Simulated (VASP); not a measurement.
# Ge in VASP: relaxation of the atoms with PBE+D3(BJ)

Aim: the relaxation of the atoms of Ge with PBE+D3(BJ).

All numbers are computed with VASP 6.6.1; they aren't measurements. Logs are shortened: lines on timing, memory, paths and dates and some standing lists are left out, and cuts for length are marked.

### 1 The cell of the first run

The cell holds a slab with vacuum, 4 atoms: a = 4.030 Å, b = 4.030 Å, c = 18.113 Å, α = 90.00°, β = 90.00°, γ = 120.00°.

### 2 Relaxation of the atoms, PBE+D3(BJ)

INCAR

```
ALGO     = Normal         # electronic algorithm
DIPOL    = 0.5 0.5 0.500
EDIFF    = 1E-6           # SCF threshold, eV
EDIFFG   = -0.03          # ionic threshold
ENCUT    = 520            # plane-wave cutoff, eV
GGA      = PE             # functional
IBRION   = 2              # ionic algorithm
IDIPOL   = 3            
ISIF     = 2              # what is computed and relaxed
ISMEAR   = 0              # smearing method
IVDW     = 12             # dispersion correction
LASPH    = True           # aspherical terms in the spheres
LCHARG   = False          # write CHGCAR
LDIPOL   = True         
LREAL    = False          # projectors in reciprocal space
LWAVE    = False          # write WAVECAR
NELM     = 100            # most SCF steps
NSW      = 70             # ionic steps
PREC     = Accurate       # precision mode
SIGMA    = 0.1            # smearing width, eV
```

KPOINTS

```
k-points
0
Gamma
  9 9 1
```

POSCAR

```
Ge
1.0
    4.0303587907      0.0000000000      0.0000000000
   -2.0151793953      3.4903930991      0.0000000000
    0.0000000000      0.0000000000     18.1134677156
Ge
4
Selective dynamics
Direct
    0.3333333333      0.6666666667      0.3864527825  F F F
    0.0000000000      0.0000000000      0.4318716695  F F F
    0.0000000000      0.0000000000      0.5681283305  T T T
    0.6666666667      0.3333333333      0.6135472175  T T T
```

Potentials or basis: VASP PAW PBE potentials, release 64 (Ge_d).

Launch:

```
$ cat potpaw_PBE.64/Ge_d/POTCAR > POTCAR
$ mpirun -np 1 vasp_std > vasp.out
```

OUTCAR:

```text
EDIFF = 1E-6
   EDIFFG = -0.03
   ENCUT = 520
   GGA = PE
   IBRION = 2
   ISIF = 2
   ISMEAR = 0
   IVDW = 12
   LASPH = True
   LREAL = False
   NELM = 100
   NSW = 70
   PREC = Accurate
 IVDW          = 12

 ion  position               nearest neighbor table
   1  0.333  0.667  0.386-   2 2.47   2 2.47   2 2.47
   2  0.000  0.000  0.432-   1 2.47   1 2.47   1 2.47   3 2.47
   3  0.000  0.000  0.568-   4 2.47   4 2.47   4 2.47   2 2.47
   4  0.667  0.333  0.614-   3 2.47   3 2.47   3 2.47

  LATTYP: Found a hexagonal cell.
 ALAT       =     4.0303587907
 C/A-ratio  =     4.4942568779

  Lattice vectors:

 A1 = (   4.0303587907,   0.0000000000,   0.0000000000)
 A2 = (  -2.0151793953,   3.4903930991,   0.0000000000)
 A3 = (   0.0000000000,   0.0000000000,  18.1134677156)

Analysis of symmetry for initial positions (statically):
=====================================================================
 Subroutine PRICEL returns:
 Original cell was already a primitive cell.

 Routine SETGRP: Setting up the symmetry group for a
 hexagonal supercell.

 Subroutine GETGRP returns: Found 12 space group operations
 (whereof 12 operations were pure point group operations)
 out of a pool of 24 trial point group operations.

The static configuration has the point symmetry D_3d.

Analysis of symmetry for dynamics (positions and initial velocities):
=====================================================================
 Subroutine PRICEL returns:
 Original cell was already a primitive cell.

 Routine SETGRP: Setting up the symmetry group for a
 hexagonal supercell.

 Subroutine GETGRP returns: Found 12 space group operations
 (whereof 12 operations were pure point group operations)
 out of a pool of 24 trial point group operations.

The dynamic configuration has the point symmetry D_3d.

Analysis of constrained symmetry for selective dynamics:
=====================================================================
 Subroutine PRICEL returns:
 Original cell was already a primitive cell.

 Routine SETGRP: Setting up the symmetry group for a
 hexagonal supercell.

 Subroutine GETGRP returns: Found  6 space group operations
 (whereof  6 operations were pure point group operations)
 out of a pool of 24 trial point group operations.

The constrained configuration has the point symmetry C_3v.

 Subroutine INISYM returns: Found  6 space group operations
 (whereof  6 operations are pure point group operations),
 and found     1 'primitive' translations

----------------------------------------------------------------------------------------

                                     Primitive cell

  volume of cell :     254.8119

  direct lattice vectors                    reciprocal lattice vectors
     4.030358791  0.000000000  0.000000000     0.248116868  0.143250341  0.000000000
    -2.015179395  3.490393099  0.000000000     0.000000000  0.286500681  0.000000000
     0.000000000  0.000000000 18.113467716     0.000000000  0.000000000  0.055207540

  length of vectors
     4.030358791  4.030358791 18.113467716     0.286500681  0.286500681  0.055207540

  position of ions in fractional coordinates (direct lattice)
     0.333333333  0.666666667  0.386452783
     0.000000000  0.000000000  0.431871669
     0.000000000  0.000000000  0.568128331
     0.666666667  0.333333333  0.613547217

  ion indices of the primitive-cell ions
   primitive index   ion index
                 1           1
                 2           2
                 3           3
                 4           4

----------------------------------------------------------------------------------------

 KPOINTS: k-points

Automatic generation of k-mesh.
[... 27 lines left out ...]
  0.444444  0.000000  0.000000      6.000000
  0.111111  0.111111  0.000000      6.000000
  0.222222  0.111111  0.000000     12.000000
  0.333333  0.111111  0.000000     12.000000
  0.444444  0.111111  0.000000      6.000000
  0.222222  0.222222  0.000000      6.000000
  0.333333  0.222222  0.000000     12.000000
  0.333333  0.333333  0.000000      2.000000
   k-points           NKPTS =     12   k-points in BZ     NKDIM =     12   number of bands    NBANDS=     33
   number of dos      NEDOS =    301   number of ions     NIONS =      4
   total plane-waves  NPLWV = 126000
   dimension x,y,z NGX =    30 NGY =   30 NGZ =  140
   dimension x,y,z NGXF=    60 NGYF=   60 NGZF=  280
   ions per type =               4
   NGX,Y,Z   is equivalent  to a cutoff of  12.37, 12.37, 12.85 a.u.
   NGXF,Y,Z  is equivalent  to a cutoff of  24.75, 24.75, 25.70 a.u.
 SYSTEM =  unknown system
   PREC   = accura    normal or accurate (medium, high low for compatibility)
   ISTART =      0    job   : 0-new  1-cont  2-samecut
   ICHARG =      2    charge: 1-file 2-atom 10-const
   ISPIN  =      1    spin polarized calculation?
   LNONCOLLINEAR =      F non collinear calculations
   LSORBIT =      F    spin-orbit coupling
   LASPH  =      T    aspherical Exc in radial PAW
   ENCUT  =  520.0 eV  38.22 Ry    6.18 a.u.   7.49  7.49 33.68*2*pi/ulx,y,z
   NELM   =    100;   NELMIN=  2; NELMDL= -5     # of ELM steps
   EDIFF  = 0.1E-05   stopping-criterion for ELM
   LREAL  =      F    real-space projection
   EDIFFG = -.3E-01   stopping-criterion for IOM
   NSW    =     70    number of steps for IOM
   IBRION =      2    ionic relax: 0-MD 1-quasi-New 2-CG
   NFREE  =      1    steps in history (QN), initial steepest desc. (CG)
   ISIF   =      2    stress and relaxation
   ISYM   =      2    0-nonsym 1-usesym 2-fastsym
   POTIM  = 0.5000    time-step for ionic-motion
   TEBEG  =    0.0;   TEEND  =   0.0 temperature during run
   PSTRESS=    0.0 pullay stress
   NELECT =      56.0000    total number of electrons
   NUPDOWN=      -1.0000    fix difference up-down
   EMIN   =  10.00;   EMAX   =-10.00  energy-range for DOS
   EFERMI =   0.00;   METHOD = LEGACY
   ISMEAR =     0;   SIGMA  =   0.10  broadening in eV -4-tet -1-fermi 0-gaus
   EFERMI_NEDOS =   21; number of points for ismear=-14 and -15
   IALGO  =     38    algorithm
   IMIX   =      4    mixing-type and parameters
     AMIX     =   0.40;   BMIX     =  1.00
     AMIX_MAG =   1.60;   BMIX_MAG =  1.00
  volume/ion in A,a.u.               =      63.70       429.89
  Fermi-wavevector in a.u.,A,eV,Ry     =   0.987941  1.866938 13.279656  0.976027
  Thomas-Fermi vector in A             =   2.119431
   LORBIT       =      0    0 simple, 1 ext, 2 COOP (PROOUT), +10 PAW based schemes
   GGA     = PE    functional components
   LHFCALC =     F    Hartree Fock is set to
   AEXX    =    0.0000 exact exchange contribution
   IVDW    =    12    specifies the selected vdW correction
   LEPSILON=     F    determine dielectric tensor
   LRPA    =     F    only Hartree local field effects (RPA)
 conjugate gradient relaxation of ions
 non-spin polarized calculation
 Gauss-broadening in eV      SIGMA  =   0.10
  energy-cutoff  :      520.00
  volume of cell :      254.81
 maximum number of plane-waves:      6919
 NGX is ok and might be reduce to    30

--------------------------------------- Ionic step        1  -------------------------------------------

 number of electron      56.0000028 magnetization

 Free energy of the ion-electron system (eV)
  ---------------------------------------------------
  ext. energy  EPLUGINS =         0.00000000
  ---------------------------------------------------
  free energy    TOTEN  =       -16.51758851 eV

  energy without entropy =      -16.51564282  energy(sigma->0) =      -16.51661567

------------------------ aborting loop because EDIFF is reached ----------------------------------------

 Edisp (eV)   -0.87406

 E8    (eV) :    -0.4098
[... 195 lines left out ...]
  FREE ENERGIE OF THE ION-ELECTRON SYSTEM (eV)
  ---------------------------------------------------
  free  energy   TOTEN  =       -17.4366534455 eV

  energy  without entropy=      -17.4340993574  energy(sigma->0) =      -17.43537640

 dipolmoment           0.000000      0.000000      0.000670 electrons x Angstroem

--------------------------------------- Ionic step        6  -------------------------------------------

 number of electron      56.0000020 magnetization

------------------------ aborting loop because EDIFF is reached ----------------------------------------
[... 39 lines left out ...]
 number of electron      56.0000021 magnetization

------------------------ aborting loop because EDIFF is reached ----------------------------------------

 vacuum level on the upper side and lower side of the slab       (xc-potential included)        -0.035         0.017

 Edisp (eV)   -0.85923

 E8    (eV) :    -0.4019

  FORCE on cell =-STRESS in cart. coord.  units (eV):
  Direction    XX          YY          ZZ          XY          YZ          ZX
  --------------------------------------------------------------------------------------
  -------------------------------------------------------------------------------------
  Total      -0.37982    -0.37982    -0.16579    -0.00000     0.00000    -0.00000
  in kB      -2.38822    -2.38822    -1.04245    -0.00000     0.00000    -0.00000
  external pressure =       -1.94 kB  Pullay stress =        0.00 kB
[... 25 lines left out ...]
--------------------------------------- Ionic step        8  -------------------------------------------

 number of electron      56.0000016 magnetization

 dipolmoment           0.000000      0.000000     -0.004770 electrons x Angstroem

 Free energy of the ion-electron system (eV)
  ---------------------------------------------------
  ext. energy  EPLUGINS =         0.00000000
  ---------------------------------------------------
  free energy    TOTEN  =       -16.58134581 eV

  energy without entropy =      -16.57888123  energy(sigma->0) =      -16.58011352

 E-fermi :  -1.3352     XC(G=0):  -4.3756

 val. band max:       -1.4210414507   @ k =   0.3333   0.3333   0.0000
 cond. band min:      -1.2796594334   @ k =   0.0000   0.0000   0.0000
 fundamental gap:      0.1413820172
 Fermi energy:        -1.3351835282

 k-point     1 :       0.0000    0.0000    0.0000
  band No.  band energies     occupation
      1     -25.7753      2.00000
      2     -25.7753      2.00000
      3     -25.7626      2.00000
      4     -25.7208      2.00000
      5     -25.7208      2.00000
      6     -25.6710      2.00000
[... 421 lines left out ...]
     32       2.9812      0.00000
     33       4.9884      0.00000

------------------------ aborting loop because EDIFF is reached ----------------------------------------

 vacuum level on the upper side and lower side of the slab       (xc-potential included)        -0.040        -0.065

 Edisp (eV)   -0.85856

 E8    (eV) :    -0.4015

  FORCE on cell =-STRESS in cart. coord.  units (eV):
  Direction    XX          YY          ZZ          XY          YZ          ZX
  --------------------------------------------------------------------------------------
  -------------------------------------------------------------------------------------
  Total      -0.34947    -0.34947    -0.22159    -0.00000     0.00000     0.00000
  in kB      -2.19738    -2.19738    -1.39327    -0.00000     0.00000     0.00000
  external pressure =       -1.93 kB  Pullay stress =        0.00 kB
[... 19 lines left out ...]
  FREE ENERGIE OF THE ION-ELECTRON SYSTEM (eV)
  ---------------------------------------------------
  free  energy   TOTEN  =       -17.4399093006 eV

  energy  without entropy=      -17.4374447232  energy(sigma->0) =      -17.43867701

 reached required accuracy - stopping structural energy minimisation

 vacuum level on the upper side and lower side of the slab         3.208         3.230
```

Run time: 8.1 min. Hardware: 1 thread of Intel Xeon Platinum 8488C (Sapphire Rapids), shared host; peak memory 0.39 GiB.

Results:

```yaml
Free_energy: -17.4399 eV
Energy_gained_by_relaxing: 12.1 meV/atom
Ionic_steps: 8
Band_gap_on_the_k_mesh: zero (bands 28 and 29 overlap by 0.14 eV)
Dispersion_energy_per_atom: -0.215 eV
```

The path:
```
step  energy change (eV)  largest force on free atoms (eV/Å)  pressure (GPa)
   1              0.0000                              0.7746            0.09
   2             -0.0229                              0.4437            0.08
   3             -0.0340                              0.2473            0.08
   4             -0.0376                              0.2086            0.05
   5             -0.0450                              0.0933           -0.06
   6             -0.0463                              0.1283           -0.28
   7             -0.0479                              0.0674           -0.19
   8             -0.0483                              0.0069           -0.19
```

Final structure:
```
CELL_PARAMETERS angstrom
4.03036 0.00000 0.00000
-2.01518 3.49039 0.00000
0.00000 0.00000 18.11347
ATOMIC_POSITIONS crystal
Ge 0.33333 0.66667 0.38645
Ge 0.00000 0.00000 0.43187
Ge 0.00000 0.00000 0.57675
Ge 0.66667 0.33333 0.61888
```

The gap in the log of VASP goes by the Fermi energy; the results here count the filled bands.